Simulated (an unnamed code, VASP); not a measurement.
**LiF: VASP beside the unnamed code**

```xyz
8
Lattice="3.0669 0.0000 0.0000 -1.5334 2.6560 0.0000 0.0000 0.0000 9.8292" Properties=species:S:1:pos:R:3 pbc="T T T"
Li    0.0000    0.0000   -0.0075
Li    0.0000    1.7707    2.4385
Li    1.5334    0.8853    4.9071
Li    0.0000    1.7707    7.3531
F     0.0000    0.0000    1.8542
F     0.0000    1.7707    4.3154
F     1.5334    0.8853    6.7689
F     0.0000    1.7707    9.2300
```

Alike in both runs: functional PBEsol; k mesh 9 × 9 × 3; occupations gaussian, width 0.02 eV; no spin polarisation.

The unnamed code relaxed the structure, and its values are those at the end. VASP's run is a single point on that final structure, the one shown.

|  | VASP | unnamed code |
| --- | --- | --- |
| version | VASP 6.6.1 | unnamed code |
| potentials or method | VASP PAW PBE potentials, release 64 (Li_sv, F) | scalar-relativistic, plane waves, PAW |
| plane-wave cutoff (eV) | 520 | 420 |
| valence electrons in the cell | 40 | 40 |

|  | VASP | unnamed code | unnamed code less VASP |
| --- | --- | --- | --- |
| gap on the k mesh at the Fermi level (eV) | 7.63 | 7.65 | +0.012 |
| least direct gap on the mesh (eV) | 7.63 | 7.65 | +0.012 |

VASP's potentials were made for PBE, not for PBEsol. The functional is the same, so the differences come from potentials, cutoffs and numerics.

Noted on VASP's run: the cutoff is under 1.25 times that of the potentials, so the pressure is a little rough.

Time and hardware:

- unnamed code: 40 s of wall time on 1 thread of an Arm Neoverse V1, started by `dft run input.yaml --threads 1 --pin off --max-ram 2560MiB --backend cpu --events-out ev --progress --plain --runs-dir out`.

Each time is that of a single run on a host shared with other jobs, which can slow it. The unnamed code's time covers its whole relaxation, of 8 steps. The unnamed code was a development build. These times show the scale of the cost.
